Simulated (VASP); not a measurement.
Input of a VASP 6.6.1 run:

The input INCAR:

```
PREC     = Accurate       # precision mode
ENCUT    = 520            # plane-wave cutoff, eV
EDIFF    = 1E-7           # SCF threshold, eV
ISMEAR   = -1             # smearing method
SIGMA    = 0.3            # smearing width, eV
LREAL    = Auto         
LASPH    = T              # aspherical terms in the spheres
NELM     = 100            # most SCF steps
ALGO     = Normal         # electronic algorithm
ISIF     = 2              # what is computed and relaxed
LWAVE    = F              # write WAVECAR
LCHARG   = T              # write CHGCAR
GGA      = CA             # functional
LELF     = T              # ELF
LVHAR    = T            
NBANDS   = 64             # bands
```

Contents of KPOINTS:

```
regular mesh
0
Gamma
  3 3 3
```

Contents of POSCAR:

```
Al2O3
1.0
   -2.3621000000     -1.3637590000      8.5873330000
    2.3621000000     -1.3637590000      8.5873330000
    0.0000000000      2.7275180000      8.5873330000
Al O
8 12
Direct
    0.1743020083      0.2466952178      0.1231298038
    0.0116059960      0.1135491822      0.1025406617
    0.3167661810      0.3966527226      0.2770399501
    0.3780545069      0.4581103894      0.4513361242
    0.6219329616      0.7448744120      0.6719280522
    0.6076827738      0.6114506075      0.5133253460
    0.8030814238      0.8191688036      0.8523714043
    0.8973471182      0.9866744117      0.8961082264
    0.2891740081      0.9904567650      0.6118412357
    0.6209550985      0.3534812405      0.8997544021
    0.9371314770      0.6898515143      0.2643842120
    0.1575080827      0.6256085018      0.8421144389
    0.8778321318      0.2274786328      0.5210148945
    0.5335109359      0.9373041708      0.1682618920
    0.7744671701      0.4723207749      0.1370177139
    0.0932293659      0.8437479722      0.4408078252
    0.4167776771      0.1551884133      0.8206082979
    0.6122761361      0.1239818217      0.3873039211
    0.3452795864      0.7325620892      0.0532778466
    0.0150066108      0.4191385273      0.7007357382
```

Potentials or basis: VASP PAW LDA potentials, release 64 (Al, O).

The run is started by

```sh
$ cat potpaw_LDA.64/Al/POTCAR potpaw_LDA.64/O/POTCAR > POTCAR
$ mpirun -np 1 vasp_std > vasp.out
```

Q: Estimate the band gap on the k mesh.

A: 5.82 eV.

Q: What does it give for the largest force?

A: 4.577 eV/Å.

Q: Estimate the pressure.

A: 7.1 GPa.

Stress tensor (GPa, compression positive):
```
 7.36 -5.86  2.54
-5.86  6.99 -2.78
 2.54 -2.78  6.81
```

Caveat: the k points lie up to 0.52 Å⁻¹ apart; an odd mesh through Γ misses points on the zone boundary, where band edges can lie; forces of over 1 eV/Å act on the atoms, so gaps and moduli don't describe the material at rest.

Timing: the LDA single point behind this (20 atoms in its input) needed 38 min on one MPI rank of AMD EPYC 7R43 (Zen 3). The host was shared with other jobs.
